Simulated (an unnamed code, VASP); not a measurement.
**One calculation of GaN, two programs**

```xyz
2
Lattice="3.1615 0.0000 0.0000 -1.5808 2.7379 0.0000 0.0000 0.0000 21.7200" Properties=species:S:1:pos:R:3 pbc="T T T"
Ga    0.0000    1.8253   13.9442
N     0.0000    0.0000   13.9686
```

Alike in both runs: task single point; functional PBEsol; k mesh 12 × 12 × 1; occupations gaussian, width 0.04 eV; no spin polarisation.

```csv
,VASP,unnamed code
version,VASP 6.6.1,unnamed code
potentials or method,"VASP PAW PBE potentials, release 64 (Ga_d, N)","scalar-relativistic, plane waves, PAW"
plane-wave cutoff (eV),520,420
valence electrons in the cell,18,18
```

The unnamed code gave:

| Quantity | Value |
| --- | --- |
| gap on the k mesh at the Fermi level (eV) | 2.44 |
| least direct gap on the mesh (eV) | 2.64 |
| rms of the force components (eV/Å) | 0.050 |

What did VASP give for the same quantities?

gap on the k mesh at the Fermi level (eV): 2.45; least direct gap on the mesh (eV): 2.65; rms of the force components (eV/Å): 0.052.

VASP's potentials were made for PBE, not for PBEsol, and the unnamed code warns of the same on its side. Atom by atom the forces differ by 0.002 eV/Å (rms over components).

How long it took:

- unnamed code: 5 s of wall time on 2 threads of an AMD EPYC 7R43 (Zen 3), started by `dft run input.yaml --threads 2 --pin off --max-ram 5120MiB --backend cpu --events-out ev --progress --plain --runs-dir out`.

Each run was timed once on a host shared with other jobs, which can slow it. A time includes anything else that the run computed. The unnamed code was a development build. These times show the scale of the cost.
